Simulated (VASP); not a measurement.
# B (P1) in VASP: relaxation of cell and atoms with PBEsol

Aim: the relaxation of cell and atoms of B with PBEsol.

All numbers are computed with VASP 6.6.1; they aren't measurements. Logs are shortened: lines on timing, memory, paths and dates and some standing lists are left out, and cuts for length are marked.

**1. The cell of the first run**

The typed cell holds 8 atoms: a = 3.815 Å, b = 3.853 Å, c = 3.871 Å, α = 75.37°, β = 75.00°, γ = 78.36°.

**2. Relaxation of cell and atoms, PBEsol**

The input, INCAR:

```
PREC     = Accurate       # precision mode
ENCUT    = 1230           # plane-wave cutoff, eV
EDIFF    = 1E-7           # SCF threshold, eV
ISMEAR   = 0              # smearing method
SIGMA    = 0.1            # smearing width, eV
LREAL    = False          # projectors in reciprocal space
LASPH    = True           # aspherical terms in the spheres
NELM     = 120            # most SCF steps
ALGO     = Normal         # electronic algorithm
ISIF     = 3              # what is computed and relaxed
LWAVE    = False          # write WAVECAR
LCHARG   = False          # write CHGCAR
GGA      = PS             # functional
IBRION   = 2              # ionic algorithm
NSW      = 100            # ionic steps
EDIFFG   = -0.015         # ionic threshold
GGA_COMPAT= False        
NELMIN   = 4
```

The input, KPOINTS:

```
regular mesh
0
Gamma
  6 6 6
```

The input, POSCAR:

```
B
1.0
    2.4066953382      1.2851501456      2.6660821996
   -2.4373810874      1.3097957842      2.6810242705
    0.0060008745     -2.7303473675      2.7445328717
B
8
Direct
    0.3075106619      0.2552004220      0.1959269458
    0.2703956869      0.2603714085      0.7725592855
    0.2302553258      0.7738545859      0.2112753684
    0.1851587792      0.7381443518      0.7877959423
    0.7898313649      0.1747931662      0.2355383612
    0.7343607574      0.3036876961      0.7594839455
    0.7504728454      0.7490272179      0.2422321036
    0.7320145785      0.7449211516      0.7951880477
```

Potentials or basis: VASP PAW PBE potentials, release 64 (B_h).

Command:

```
> cat potpaw_PBE.64/B_h/POTCAR > POTCAR
> mpirun -np 1 vasp_std > vasp.out
```

OUTCAR:

```text
PREC = Accurate
   ENCUT = 1230
   EDIFF = 1E-7
   ISMEAR = 0
   LREAL = False
   LASPH = True
   NELM = 120
   ISIF = 3
   GGA = PS
   IBRION = 2
   NSW = 100
   EDIFFG = -0.015
   NELMIN = 4

 ion  position               nearest neighbor table
   1  0.308  0.255  0.196-
   2  0.270  0.260  0.773-
   3  0.230  0.774  0.211-
   4  0.185  0.738  0.788-
   5  0.790  0.175  0.236-
   6  0.734  0.304  0.759-
   7  0.750  0.749  0.242-
   8  0.732  0.745  0.795-

  LATTYP: Found a triclinic cell.
 ALAT       =     3.8146805427
 B/A-ratio  =     1.2698736137
 C/A-ratio  =     1.0148536806
 COS(alpha) =     0.0029515080
 COS(beta)  =     0.2588504169
 COS(gamma) =     0.6270225218

  Lattice vectors:

 A1 = (  -2.4066953382,  -1.2851501456,  -2.6660821996)
 A2 = (  -4.8440764256,   0.0246456386,   0.0149420709)
 A3 = (  -0.0060008745,   2.7303473675,  -2.7445328717)

Analysis of symmetry for initial positions (statically):
=====================================================================
 Subroutine PRICEL returns:
 Original cell was already a primitive cell.

 Routine SETGRP: Setting up the symmetry group for a
 triclinic supercell.

 Subroutine GETGRP returns: Found  1 space group operations
 (whereof  1 operations were pure point group operations)
 out of a pool of  2 trial point group operations.

The static configuration has the point symmetry C_1 .

Analysis of symmetry for dynamics (positions and initial velocities):
=====================================================================
 Subroutine PRICEL returns:
 Original cell was already a primitive cell.

 Routine SETGRP: Setting up the symmetry group for a
 triclinic supercell.

 Subroutine GETGRP returns: Found  1 space group operations
 (whereof  1 operations were pure point group operations)
 out of a pool of  2 trial point group operations.

The dynamic configuration has the point symmetry C_1 .

 Subroutine INISYM returns: Found  1 space group operations
 (whereof  1 operations are pure point group operations),
 and found     1 'primitive' translations

----------------------------------------------------------------------------------------

                                     Primitive cell

  volume of cell :      52.6081

  direct lattice vectors                    reciprocal lattice vectors
     2.406695338  1.285150146  2.666082200     0.207475944  0.127462638  0.126350187
    -2.437381087  1.309795784  2.681024271    -0.205414705  0.125251848  0.125053602
     0.006000875 -2.730347367  2.744532872    -0.000883981 -0.246172717  0.119462324

  length of vectors
     3.814680543  3.852827884  3.871342589     0.274330752  0.271148722  0.273629375

  position of ions in fractional coordinates (direct lattice)
     0.307510662  0.255200422  0.195926946
     0.270395687  0.260371408  0.772559286
     0.230255326  0.773854586  0.211275368
     0.185158779  0.738144352  0.787795942
     0.789831365  0.174793166  0.235538361
     0.734360757  0.303687696  0.759483946
     0.750472845  0.749027218  0.242232104
     0.732014578  0.744921152  0.795188048

  ion indices of the primitive-cell ions
   primitive index   ion index
                 1           1
                 2           2
                 3           3
                 4           4
                 5           5
                 6           6
                 7           7
                 8           8

----------------------------------------------------------------------------------------

 KPOINTS: regular mesh

Automatic generation of k-mesh.
 Grid dimensions read from file:
 generate k-points for:    6    6    6

 Generating k-lattice:

  Cartesian coordinates                     Fractional coordinates (reciprocal lattice)
     0.034579324  0.021243773  0.021058364     0.166666667  0.000000000 -0.000000000
    -0.034235784  0.020875308  0.020842267     0.000000000  0.166666667  0.000000000
    -0.000147330 -0.041028786  0.019910387     0.000000000  0.000000000  0.166666667

  Length of vectors
     0.045721792  0.045191454  0.045604896

  Shift w.r.t. Gamma in fractional coordinates (k-lattice)
     0.000000000  0.000000000  0.000000000

 Subroutine IBZKPT returns following result:
 ===========================================

 Found    112 irreducible k-points:

 Following reciprocal coordinates:
            Coordinates               Weight
  0.000000  0.000000  0.000000      1.000000
  0.166667  0.000000  0.000000      2.000000
  0.333333  0.000000  0.000000      2.000000
  0.500000  0.000000  0.000000      1.000000
  0.000000  0.166667  0.000000      2.000000
  0.166667  0.166667  0.000000      2.000000
[... 16 lines left out ...]
  0.333333  0.000000  0.166667      2.000000
  0.500000  0.000000  0.166667      2.000000
 [... further k-points ...]
   k-points           NKPTS =    112   k-points in BZ     NKDIM =    112   number of bands    NBANDS=     17
   number of dos      NEDOS =    301   number of ions     NIONS =      8
   total plane-waves  NPLWV = 110592
   dimension x,y,z NGX =    48 NGY =   48 NGZ =   48
   dimension x,y,z NGXF=    96 NGYF=   96 NGZF=   96
   ions per type =               8
   NGX,Y,Z   is equivalent  to a cutoff of  20.92, 20.71, 20.61 a.u.
   NGXF,Y,Z  is equivalent  to a cutoff of  41.84, 41.42, 41.23 a.u.
 SYSTEM =  unknown system
   PREC   = accura    normal or accurate (medium, high low for compatibility)
   ISTART =      0    job   : 0-new  1-cont  2-samecut
   ICHARG =      2    charge: 1-file 2-atom 10-const
   ISPIN  =      1    spin polarized calculation?
   LNONCOLLINEAR =      F non collinear calculations
   LSORBIT =      F    spin-orbit coupling
   LASPH  =      T    aspherical Exc in radial PAW
   ENCUT  = 1230.0 eV  90.40 Ry    9.51 a.u.  10.91 11.02 11.07*2*pi/ulx,y,z
   NELM   =    120;   NELMIN=  4; NELMDL= -5     # of ELM steps
   EDIFF  = 0.1E-06   stopping-criterion for ELM
   LREAL  =      F    real-space projection
   EDIFFG = -.1E-01   stopping-criterion for IOM
   NSW    =    100    number of steps for IOM
   IBRION =      2    ionic relax: 0-MD 1-quasi-New 2-CG
   NFREE  =      1    steps in history (QN), initial steepest desc. (CG)
   ISIF   =      3    stress and relaxation
   ISYM   =      2    0-nonsym 1-usesym 2-fastsym
   POTIM  = 0.5000    time-step for ionic-motion
   TEBEG  =    0.0;   TEEND  =   0.0 temperature during run
   PSTRESS=    0.0 pullay stress
   NELECT =      24.0000    total number of electrons
   NUPDOWN=      -1.0000    fix difference up-down
   EMIN   =  10.00;   EMAX   =-10.00  energy-range for DOS
   EFERMI =   0.00;   METHOD = LEGACY
   ISMEAR =     0;   SIGMA  =   0.10  broadening in eV -4-tet -1-fermi 0-gaus
   EFERMI_NEDOS =   21; number of points for ismear=-14 and -15
   IALGO  =     38    algorithm
   IMIX   =      4    mixing-type and parameters
     AMIX     =   0.40;   BMIX     =  1.00
     AMIX_MAG =   1.60;   BMIX_MAG =  1.00
  volume/ion in A,a.u.               =       6.58        44.38
  Fermi-wavevector in a.u.,A,eV,Ry     =   1.260263  2.381552 21.609626  1.588263
  Thomas-Fermi vector in A             =   2.393781
   LORBIT       =      0    0 simple, 1 ext, 2 COOP (PROOUT), +10 PAW based schemes
   GGA     = PS    functional components
   LHFCALC =     F    Hartree Fock is set to
   AEXX    =    0.0000 exact exchange contribution
   IVDW    =     0    specifies the selected vdW correction
   LEPSILON=     F    determine dielectric tensor
   LRPA    =     F    only Hartree local field effects (RPA)
 conjugate gradient relaxation of ions
 non-spin polarized calculation
 Gauss-broadening in eV      SIGMA  =   0.10
  energy-cutoff  :     1230.00
  volume of cell :       52.61
 maximum number of plane-waves:      5178
 NGX is ok and might be reduce to    48

--------------------------------------- Ionic step        1  -------------------------------------------

 number of electron      24.0000000 magnetization

 Free energy of the ion-electron system (eV)
  ---------------------------------------------------
  ext. energy  EPLUGINS =         0.00000000
  ---------------------------------------------------
  free energy    TOTEN  =       -47.37030143 eV

  energy without entropy =      -47.36433348  energy(sigma->0) =      -47.36731745

------------------------ aborting loop because EDIFF is reached ----------------------------------------

  FORCE on cell =-STRESS in cart. coord.  units (eV):
  Direction    XX          YY          ZZ          XY          YZ          ZX
  --------------------------------------------------------------------------------------
  -------------------------------------------------------------------------------------
  Total       -0.1962566      1.0117683     -0.8265245     -0.7565192      2.5844835     -0.6051500
  in kB       -5.9769909     30.8133860    -25.1717906    -23.0397802     78.7104021    -18.4298329
  external PRESSURE =      -0.1117985 kB  Pullay stress =       0.0000000 kB
[... 107 lines left out ...]
  FREE ENERGIE OF THE ION-ELECTRON SYSTEM (eV)
  ---------------------------------------------------
  free  energy   TOTEN  =       -48.3709218961 eV

  energy  without entropy=      -48.3664493441  energy(sigma->0) =      -48.36868562

 E-fermi :   9.8980     XC(G=0): -12.2719

 val. band max:        9.8830931828   @ k =   0.1667   0.0000   0.0000
 cond. band min:       9.9071521812   @ k =  -0.3333   0.5000   0.1667
 fundamental gap:      0.0240589984
 Fermi energy:         9.8980241927

 k-point     1 :       0.0000    0.0000    0.0000
  band No.  band energies     occupation
      1      -7.3262      2.00000
      2      -1.8559      2.00000
      3      -1.5134      2.00000
      4      -0.0314      2.00000
      5       0.1886      2.00000
      6       2.1524      2.00000
[... 9 lines left out ...]
     16      13.9317      0.00000
     17      14.3848      0.00000
[... 443 lines left out ...]
      1      -5.7374      2.00000
      2      -5.0084      2.00000
      3      -1.1522      2.00000
      4       0.9494      2.00000
      5       1.7665      2.00000
      6       2.1896      2.00000
[... 9 lines left out ...]
     16      14.1381      0.00000
     17      14.6390      0.00000

 [... further k-points ...]

[... ionic steps 4 to 76 ...]

--------------------------------------- Ionic step       77  -------------------------------------------

 number of electron      24.0000000 magnetization

------------------------ aborting loop because EDIFF is reached ----------------------------------------

  FORCE on cell =-STRESS in cart. coord.  units (eV):
  Direction    XX          YY          ZZ          XY          YZ          ZX
  --------------------------------------------------------------------------------------
  -------------------------------------------------------------------------------------
  Total       -0.0382565     -0.0072413      0.0317363     -0.0283970      0.0273266      0.0202427
  in kB       -1.1531242     -0.2182677      0.9565921     -0.8559391      0.8236748      0.6101535
  external PRESSURE =      -0.1382666 kB  Pullay stress =       0.0000000 kB
[... 69 lines left out ...]
  energy  without entropy=      -54.6826845838  energy(sigma->0) =      -54.68374215

--------------------------------------- Ionic step       79  -------------------------------------------

 number of electron      24.0000000 magnetization

 Free energy of the ion-electron system (eV)
  ---------------------------------------------------
  ext. energy  EPLUGINS =         0.00000000
  ---------------------------------------------------
  free energy    TOTEN  =       -54.68483225 eV

  energy without entropy =      -54.68269755  energy(sigma->0) =      -54.68376490

 E-fermi :  10.1267     XC(G=0): -12.3899

 val. band max:       10.0597308174   @ k =   0.3333   0.3333   0.0000
 cond. band min:      10.1341129249   @ k =   0.0000   0.1667   0.0000
 fundamental gap:      0.0743821075
 Fermi energy:        10.1267253246

 k-point     1 :       0.0000    0.0000    0.0000
  band No.  band energies     occupation
      1      -7.2151      2.00000
      2      -1.4605      2.00000
      3      -1.3488      2.00000
      4       0.2184      2.00000
      5       0.3597      2.00000
      6       2.1784      2.00000
[... 9 lines left out ...]
     16      13.5226      0.00000
     17      14.3276      0.00000
[... 443 lines left out ...]
      1      -5.6092      2.00000
      2      -4.7350      2.00000
      3      -1.0391      2.00000
      4       1.3733      2.00000
      5       1.7458      2.00000
      6       2.1610      2.00000
[... 9 lines left out ...]
     16      14.7274      0.00000
     17      15.2720      0.00000

 [... further k-points ...]

------------------------ aborting loop because EDIFF is reached ----------------------------------------

  FORCE on cell =-STRESS in cart. coord.  units (eV):
  Direction    XX          YY          ZZ          XY          YZ          ZX
  --------------------------------------------------------------------------------------
  -------------------------------------------------------------------------------------
  Total       -0.0118149      0.0150404      0.0204485      0.0124411      0.0149932      0.0050650
  in kB       -0.3562119      0.4534580      0.6165107      0.3750905      0.4520360      0.1527063
  external PRESSURE =       0.2379189 kB  Pullay stress =       0.0000000 kB
[... 23 lines left out ...]
  FREE ENERGIE OF THE ION-ELECTRON SYSTEM (eV)
  ---------------------------------------------------
  free  energy   TOTEN  =       -54.6848322509 eV

  energy  without entropy=      -54.6826975505  energy(sigma->0) =      -54.68376490

 reached required accuracy - stopping structural energy minimisation
```

It took 2.2 h on 1 thread of Intel Xeon 6975P-C (Granite Rapids), shared host; peak memory 0.55 GiB.

What came out:

* Free energy: -54.6848 eV
* Relaxed volume: 6.64 Å³/atom
* Relaxed cell: a = 4.447 Å, b = 4.496 Å, c = 3.072 Å, α = 67.63°, β = 70.93°, γ = 75.60°
* Space group after relaxing (to 0.1 Å): C2/c (No. 15)
* Energy gained by relaxing: 914.3 meV/atom
* Ionic steps: 79
* Pressure after relaxing: 0.0 GPa
* Largest force after relaxing: 0.013 eV/Å
* Band gap on the k mesh: zero (bands 12 and 13 overlap by 0.04 eV)

Forces on the atoms (eV/Å):
```
B    0.003 -0.001  0.007
B   -0.001  0.002 -0.012
B    0.003 -0.003 -0.002
B   -0.005  0.000  0.007
B   -0.012 -0.003 -0.003
B    0.009  0.001  0.009
B    0.000  0.003 -0.002
B    0.003  0.001 -0.005
```

Stress tensor (GPa, compression positive):
```
-0.04  0.04  0.02
 0.04  0.05  0.05
 0.02  0.05  0.06
```

Step by step:
| step | energy change (eV) | largest force (eV/Å) | pressure (GPa) | volume (Å³) |
| --- | --- | --- | --- | --- |
| 1 | 0.0000 | 3.1168 | -0.01 | 52.61 |
| 3 | -1.0006 | 0.8550 | -10.80 | 52.57 |
| 5 | -1.1317 | 0.9355 | 7.67 | 49.02 |
| 7 | -1.2690 | 0.6630 | 1.28 | 49.87 |
| 9 | -1.3694 | 0.9515 | 0.35 | 49.81 |
| 11 | -1.5489 | 1.1409 | -4.29 | 50.23 |
| 13 | -1.7233 | 1.0309 | 0.57 | 49.26 |
| 15 | -1.9217 | 0.6764 | 4.96 | 49.15 |
| 17 | -2.0460 | 0.8729 | -0.49 | 51.19 |
| 19 | -2.2371 | 0.9795 | 0.29 | 52.60 |
| 21 | -2.5820 | 1.1465 | 2.68 | 54.04 |
| 23 | -2.7875 | 1.5314 | 6.64 | 55.67 |
| 25 | -3.0021 | 1.5234 | 2.92 | 57.61 |
| 27 | -3.0245 | 1.9905 | 1.06 | 58.47 |
| 29 | -3.5107 | 1.2407 | -6.47 | 60.18 |
| 31 | -3.6669 | 1.4766 | -12.51 | 61.80 |
| 33 | -4.1929 | 1.3394 | -1.48 | 59.60 |
| 35 | -4.4192 | 1.2614 | 0.09 | 58.81 |
| 37 | -4.6673 | 1.5255 | 0.38 | 57.67 |
| 39 | -4.8044 | 0.9651 | -1.49 | 57.32 |
| 41 | -4.9845 | 1.2209 | 0.12 | 56.44 |
| 43 | -5.3401 | 3.0708 | 3.27 | 55.24 |
| 45 | -5.5185 | 3.0847 | 2.75 | 55.05 |
| 47 | -5.8067 | 2.2911 | 1.40 | 54.80 |
| 49 | -5.6892 | 5.6399 | 2.64 | 55.22 |
| 51 | -6.3958 | 1.6885 | -0.77 | 54.97 |
| 53 | -6.7805 | 1.2186 | -0.12 | 54.90 |
| 55 | -7.0370 | 0.7057 | -1.61 | 54.87 |
| 57 | -7.1576 | 0.6247 | -2.20 | 54.30 |
| 59 | -7.2582 | 0.5176 | -0.15 | 53.18 |
| 61 | -7.2892 | 0.2852 | 0.26 | 52.93 |
| 63 | -7.3005 | 0.1625 | 0.21 | 52.94 |
| 65 | -7.3069 | 0.1135 | 0.13 | 53.05 |
| 67 | -7.3103 | 0.0821 | -0.04 | 53.17 |
| 69 | -7.3121 | 0.0604 | -0.23 | 53.20 |
| 71 | -7.3134 | 0.0710 | 0.10 | 53.10 |
| 73 | -7.3140 | 0.0316 | 0.19 | 53.09 |
| 75 | -7.3144 | 0.0269 | -0.09 | 53.15 |
| 77 | -7.3145 | 0.0224 | -0.01 | 53.15 |
| 79 | -7.3145 | 0.0126 | 0.02 | 53.14 |

Final structure:
```
CELL_PARAMETERS angstrom
2.71233 1.61525 3.13235
-2.76792 1.53644 3.19231
-0.09118 -1.84450 2.45534
ATOMIC_POSITIONS crystal
B 0.32366 0.35824 0.10925
B 0.17633 0.14180 0.89080
B 0.44898 0.73396 0.98069
B 0.05103 0.76604 0.01921
B 0.55108 0.26602 0.51925
B 0.94894 0.23393 0.48066
B 0.67629 0.64178 0.39081
B 0.82368 0.85823 0.60933
```

Caveat: a cell axis changed by over 15 % at a fixed basis, so the end point is rough; the PAW data sets were made with another functional, which shifts forces and pressure a little.

The gap in the log of VASP goes by the Fermi energy; the results here count the filled bands.